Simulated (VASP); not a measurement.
**AlGaN2: single point with LDA**

The system is AlGaN2.

```
Al Ga N
1.0
     3.11529    0.00000    0.00000
     0.00000    3.11529    0.00000
     0.00000    0.00000    4.16511
Al Ga N
1 1 2
Cartesian
  1.5576 1.5576 2.0826
  0.0000 0.0000 0.0000
  1.5576 0.0000 3.0824
  0.0000 1.5576 1.0827
```

This cell differs from its parent crystal: strain +0.000 along x and y, -0.050 along z.

- Program: VASP 6.6.1
- Task: single point
- Functional: LDA
- Potentials or basis: VASP PAW LDA potentials, release 64 (Al, Ga_d, N_h)
- Cutoff: 1330 eV
- k mesh: 8 × 8 × 6
- Occupations: gaussian, width 0.05 eV
- Spin: no spin polarisation
- Dipole correction: no
- Further INCAR settings: ALGO = Normal; EDIFF = 1e-06; NBANDS = 21

The pressure is 12.4 GPa, the largest force is 0.151 eV/Å and the band gap on the k mesh is 3.42 eV.

Forces in eV/Å, atoms in the order of the input:
```
Al   0.000  0.000  0.000
Ga   0.000  0.000  0.000
N    0.000  0.000 -0.151
N    0.000  0.000  0.151
```

Stress tensor (GPa, compression positive):
```
10.60  0.00  0.00
 0.00 10.60  0.00
 0.00  0.00 15.87
```

Levels at points of the mesh, in eV from the valence-band top:
| k point | band 9 | band 10 | band 11 | band 12 | band 13 | band 14 | band 15 | band 16 | band 17 | band 18 |
| --- | --- | --- | --- | --- | --- | --- | --- | --- | --- | --- |
| (0.00, 0.00, 0.00) | -2.75 | -2.75 | -0.06 | 0.00 | 0.00 | 3.42 | 3.51 | 7.35 | 11.81 | 11.81 |
| (0.50, 0.00, 0.00) | -4.47 | -2.93 | -2.74 | -1.19 | -0.96 | 7.26 | 7.69 | 7.88 | 8.65 | 11.27 |
| (0.50, 0.50, 0.00) | -5.29 | -2.26 | -2.26 | -2.26 | -2.22 | 3.45 | 3.45 | 7.09 | 9.22 | 12.84 |
| (0.00, 0.00, 0.50) | -2.30 | -1.84 | -1.84 | -1.18 | -1.18 | 5.67 | 5.92 | 8.34 | 9.26 | 12.09 |
| (0.50, 0.00, 0.50) | -6.57 | -1.16 | -0.77 | -0.73 | -0.33 | 5.76 | 7.02 | 9.54 | 9.88 | 10.11 |
| (0.50, 0.50, 0.50) | -4.55 | -4.34 | -3.52 | -3.52 | -3.48 | 6.69 | 6.69 | 9.75 | 11.03 | 11.95 |

It took 2.4 min on 1 thread of Intel(R) Xeon(R) Platinum 8259CL CPU @ 2.50GHz (Skylake/Cascade Lake), with other jobs on the host, peak memory 0.37 GiB.

Caveat: the cell differs from its parent crystal (strain +0.000 along x and y, -0.050 along z); the stress differs along the axes, from 11 to 16 GPa. A k mesh can miss the band edges.
